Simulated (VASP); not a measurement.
Set up this calculation in VASP 6.6.1, as the native input.

- Task: single point
- Functional: r2SCAN
- Potentials or basis: VASP PAW PBE potentials, release 64 (Si, O)
- Cutoff: 580 eV
- k mesh: 9 × 9 × 1
- Occupations: gaussian, width 0.01 eV
- Spin: no spin polarisation
- Dipole correction: yes
- Further INCAR settings: ALGO = Normal; EDIFF = 1e-06; NBANDS = 15

The system is SiO2, a slab with vacuum.

```
Si O
1.0
     2.59897    0.00000    0.00000
    -1.29949    2.25077    0.00000
     0.00000    0.00000   28.12908
Si O
1 2
Direct
  0.33333 0.66667 0.31995
  0.66667 0.33333 0.35799
  0.66667 0.33333 0.28191
```

One way to write it, as run:

POSCAR

```
SiO2
1.0
    2.5989703723      0.0000000000      0.0000000000
   -1.2994851861      2.2507743661      0.0000000000
    0.0000000000      0.0000000000     28.1290830376
Si O
1 2
Direct
    0.3333333333      0.6666666667      0.3199535508
    0.6666666667      0.3333333333      0.3579923270
    0.6666666667      0.3333333333      0.2819147747
```

INCAR.step1

```
SYSTEM = SiO2
ALGO = Normal
DIPOL = 0.5 0.5 0.320
EDIFF = 1E-5
ENCUT = 580
GGA = PE
GGA_COMPAT = .False.
IDIPOL = 3
ISMEAR = 0
LASPH = .True.
LCHARG = .False.
LDIPOL = .True.
LREAL = .False.
LWAVE = .True.
NBANDS = 15
NELM = 120
NELMDL = -8
PREC = Accurate
SIGMA = 0.01
```

INCAR.step2

```
SYSTEM = SiO2
ALGO = Normal
DIPOL = 0.5 0.5 0.320
EDIFF = 1E-6
ENCUT = 580
GGA_COMPAT = .False.
IDIPOL = 3
ISIF = 2
ISMEAR = 0
ISTART = 1
LASPH = .True.
LCHARG = .False.
LDIPOL = .True.
LMIXTAU = .True.
LREAL = .False.
LWAVE = .False.
METAGGA = R2SCAN
NBANDS = 15
NELM = 120
PREC = Accurate
SIGMA = 0.01
```

KPOINTS

```
k-points
0
Gamma
  9 9 1
  0 0 0
```

Potentials or basis: VASP PAW PBE potentials, release 64 (Si, O).

The run is started by

```console
$ cat potpaw_PBE.64/Si/POTCAR potpaw_PBE.64/O/POTCAR > POTCAR
$ cp INCAR.step1 INCAR
$ mpirun -np 1 vasp_std > vasp.out
$ cp INCAR.step2 INCAR
$ mpirun -np 1 vasp_std > vasp.out
```

It gave:

- Largest force: 0.041 eV/Å
- Band gap on the k mesh: 4.22 eV (least direct gap 4.92 eV)

Caveat: the PAW data sets were made with another functional, which shifts forces and pressure a little.

It took 4.3 min on 1 thread of Intel Xeon 8481C (shared host), peak memory 0.32 GiB.
